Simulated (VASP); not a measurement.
Set up this calculation in VASP 6.6.1, as the native input.

| Property | Result |
| --- | --- |
| Task | relaxation of the atoms |
| Functional | PBEsol |
| Dispersion | D4 |
| Potentials or basis | VASP PAW PBE potentials, release 64 (Te, Mo_sv, S, Pt) |
| Cutoff | 450 eV |
| k mesh | 12 × 12 × 1 |
| Occupations | gaussian, width 0.04 eV |
| Spin | no spin polarisation |
| Dipole correction | yes |
| Further INCAR settings | ALGO = Normal; EDIFF = 1e-07; NELMDL = -8; IBRION = 2; EDIFFG = -0.006; NSW = 90 |
| Atoms held along some axes (from 0) | atom 0 along a and b; atom 3 along a and b |

The structure of Te2MoPtS2 (an interface model) lies in POSCAR:

```
Te2MoPtS2
1.0
    3.4897871780      0.0000000000      0.0000000000
   -1.7448935890      3.0222443288      0.0000000000
    0.0000000000      0.0000000000     24.2800000000
Te Mo S Pt
2 1 2 1
Selective dynamics
Direct
    0.6666670000      0.3333330000      0.3088962109  F F T
    0.6666670000      0.3333330000      0.4579901153  T T T
    0.3333330000      0.6666670000      0.3834431631  T T T
    0.3333330000      0.6666670000      0.5897858320  F F T
    0.0000000000      0.0000000000      0.6911037891  T T T
    0.6666670000      0.3333330000      0.6404448105  T T T
```

These files were run (other wordings do the same):

INCAR

```
SYSTEM = Te2MoPtS2
PREC = Accurate
ENCUT = 450
EDIFF = 1E-7
ISMEAR = 0
SIGMA = 0.04
LREAL = .FALSE.
LASPH = .TRUE.
NELM = 120
ALGO = Normal
ISIF = 2
LWAVE = .FALSE.
LCHARG = .FALSE.
LDIPOL = .TRUE.
IDIPOL = 3
DIPOL = 0.5 0.5 0.512
GGA = PS
IVDW = 13
IBRION = 2
NSW = 90
EDIFFG = -0.006
GGA_COMPAT = .FALSE.
NELMIN = 4
NELMDL = -8
```

KPOINTS

```
Automatic mesh
0
G
  12 12 1
  0 0 0
```

Potentials or basis: VASP PAW PBE potentials, release 64 (Te, Mo_sv, S, Pt).

Launch:

```sh
$ cat potpaw_PBE.64/Te/POTCAR potpaw_PBE.64/Mo_sv/POTCAR potpaw_PBE.64/S/POTCAR potpaw_PBE.64/Pt/POTCAR > POTCAR
$ mpirun -np 1 vasp_std > vasp.out
```

It gave:

```yaml
Energy_gained_by_relaxing: 3.6 meV/atom
Ionic_steps: 33
Band_gap_on_the_k_mesh: 0.74 eV (least direct gap 0.98 eV)
Dispersion_energy_per_atom: -0.240 eV
```

Caveat: spin-orbit coupling is left out, which moves the levels of the heavy elements.

Run time: 68 min on 1 thread of Intel Xeon 8259CL (shared host), peak memory 0.4 GiB.
